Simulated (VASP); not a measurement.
Ti2WN3, 6 atoms in the cell. It takes space group R32 (No. 155, trigonal). Conventional cell: a = 4.974 Å, b = 4.974 Å, c = 8.276 Å, α = 90.00°, β = 90.00°, γ = 120.00°. Within 2.9 Å of Ti (site symmetry 3) lie 6 N at 2.16 Å and 4 Ti at 2.74 to 2.87 Å and 4 W at 2.77 to 2.87 Å. Within 2.9 Å of W (site symmetry 32) lie 6 N at 2.15 Å and 8 Ti at 2.77 to 2.87 Å. N (site symmetry 2) has 2 W at 2.15 Å and 4 Ti at 2.16 Å and 8 N at 2.76 to 2.89 Å within 2.9 Å. 

| Property | Result |
| --- | --- |
| Program | VASP 6.6.1 |
| Task | single point |
| Functional | PBE |
| Potentials or basis | VASP PAW PBE potentials, release 64 (Ti_sv, W_sv, N) |
| Cutoff | 600 eV |
| k mesh | 12 × 12 × 12 |
| Occupations | gaussian, width 0.1 eV |
| Spin | no spin polarisation |
| Dipole correction | no |
| Further INCAR settings | ALGO = Normal; EDIFF = 1e-06; NBANDS = 36 |

Potentials or basis: VASP PAW PBE potentials, release 64 (Ti_sv, W_sv, N).

Launch:

```bash
$ cat potpaw_PBE.64/Ti_sv/POTCAR potpaw_PBE.64/W_sv/POTCAR potpaw_PBE.64/N/POTCAR > POTCAR
$ mpirun -np 1 vasp_std > vasp.out
```

Hardware: 1 thread of Oxide Virtual Turin-like Processor, with other jobs on the host.

Q: Estimate the wall time of this run.

A: It took 11 min on 1 thread of Oxide Virtual Turin-like Processor, on a shared host, peak memory 0.47 GiB. Counts: scf iterations 17, k points 189.
